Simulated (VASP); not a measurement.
NbTlTe4:

```xyz
6
Lattice="0.0000 4.4117 4.4117 4.4117 0.0000 4.4117 4.4117 4.4117 0.0000" Properties=species:S:1:pos:R:3 pbc="T T T"
Nb    2.2059    2.2059    2.2059
Tl    0.0000    0.0000    0.0000
Te    5.5236    3.2998    3.2998
Te    3.2998    5.5236    3.2998
Te    3.2998    3.2998    5.5236
Te    5.5236    5.5236    5.5236
```

The cell was generated, and may not be a known phase.

Base run:

```yaml
Program: VASP 6.6.1
Functional: PBE
Potentials_or_basis: VASP PAW PBE potentials, release 64 (Nb_sv, Tl_d, Te)
Cutoff: 500 eV
k_mesh: 4 × 4 × 4
Occupations: gaussian, width 0.1 eV
Spin: collinear spin
Starting_moments: "[1.0, 0.0, 0.0, 0.0, 0.0, 0.0] μB"
```

Its results: pressure 3.7 GPa; largest force 0.460 eV/Å.

**Question.** The run is repeated on the same cell with these changes: spin from collinear spin to no spin polarisation; further incar settings from ALGO = Normal; EDIFF = 1e-06; NBANDS = 38 to ALGO = Normal; EDIFF = 1e-06; NBANDS = 34. What comes out?

**Answer.** Pressure 1.6 GPa; largest force 0.500 eV/Å.

Caveats: the cell stands under pressure (at least some runs).

Of two timed runs behind this (PBE single point; inputs of 6 atoms), the shorter needed 82 s of wall time and the longer 3 min, on one MPI rank of Intel Xeon (Emerald Rapids). Launch command: `mpirun -np 1 vasp_std > vasp.out`. The hosts were shared, so the times are rough.
